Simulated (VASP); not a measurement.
Crystal: FeSi.

```
CELL_PARAMETERS angstrom
4.44797 0.00000 0.00000
0.00000 4.44797 0.00000
0.00000 0.00000 4.44797
ATOMIC_POSITIONS crystal
Fe 0.13599 0.13599 0.13599
Fe 0.36401 0.86401 0.63599
Fe 0.63599 0.36401 0.86401
Fe 0.86401 0.63599 0.36401
Si 0.84071 0.84071 0.84071
Si 0.65929 0.15929 0.34071
Si 0.34071 0.65929 0.15929
Si 0.15929 0.34071 0.65929
```

```yaml
Program: VASP 6.6.1
Task: relaxation of cell and atoms
Functional: PBE
Dispersion: D3(BJ)
Potentials_or_basis: VASP PAW PBE potentials, release 64 (Fe, Si)
Cutoff: 600 eV
k_mesh: 8 × 8 × 8
Occupations: gaussian, width 0.01 eV
Spin: no spin polarisation
```

At the start: pressure -6.8 GPa; volume 11.00 Å³/atom.

**Question.** How do energy, volume and symmetry change on relaxing?

**Answer.** Over 10 steps the energy falls by 7.6 meV/atom and the volume is 10.66 Å³/atom (-3.1 %); space group P2_13 (No. 198, to 0.1 Å) before and after.

The path:
```tsv
step	energy change (eV)	largest force (eV/Å)	pressure (GPa)	volume (Å³)
1	0.0000	0.0315	-6.84	88.00
2	0.0492	0.3213	10.71	82.15
3	-0.0562	0.1493	-0.03	85.46
4	-0.0562	0.1518	0.12	85.41
5	-0.0595	0.0722	0.16	85.33
6	-0.0605	0.0092	0.17	85.26
7	-0.0605	0.0050	0.10	85.25
8	-0.0605	0.0026	0.13	85.25
9	-0.0605	0.0060	-0.16	85.35
10	-0.0605	0.0026	0.01	85.29
```

Final structure:
```cif
data_structure
_symmetry_space_group_name_H-M 'P 1'
_symmetry_Int_Tables_number 1
_cell_length_a 4.4018
_cell_length_b 4.4018
_cell_length_c 4.4018
_cell_angle_alpha 90.000
_cell_angle_beta 90.000
_cell_angle_gamma 90.000
_cell_volume 85.29
loop_
_atom_site_label
_atom_site_type_symbol
_atom_site_fract_x
_atom_site_fract_y
_atom_site_fract_z
_atom_site_occupancy
Fe1 Fe 0.13772 0.13772 0.13772 1
Fe2 Fe 0.36228 0.86228 0.63772 1
Fe3 Fe 0.63772 0.36228 0.86228 1
Fe4 Fe 0.86228 0.63772 0.36228 1
Si1 Si 0.84140 0.84140 0.84140 1
Si2 Si 0.65860 0.15860 0.34140 1
Si3 Si 0.34140 0.65860 0.15860 1
Si4 Si 0.15860 0.34140 0.65860 1
```

Run time: the PBE+D3(BJ) cell relaxation behind this (8 atoms in its input) took 21 min (wall time) on one MPI rank of Intel Xeon 8259CL. The command was `mpirun -np 1 vasp_std > vasp.out`. The host was shared with other jobs.
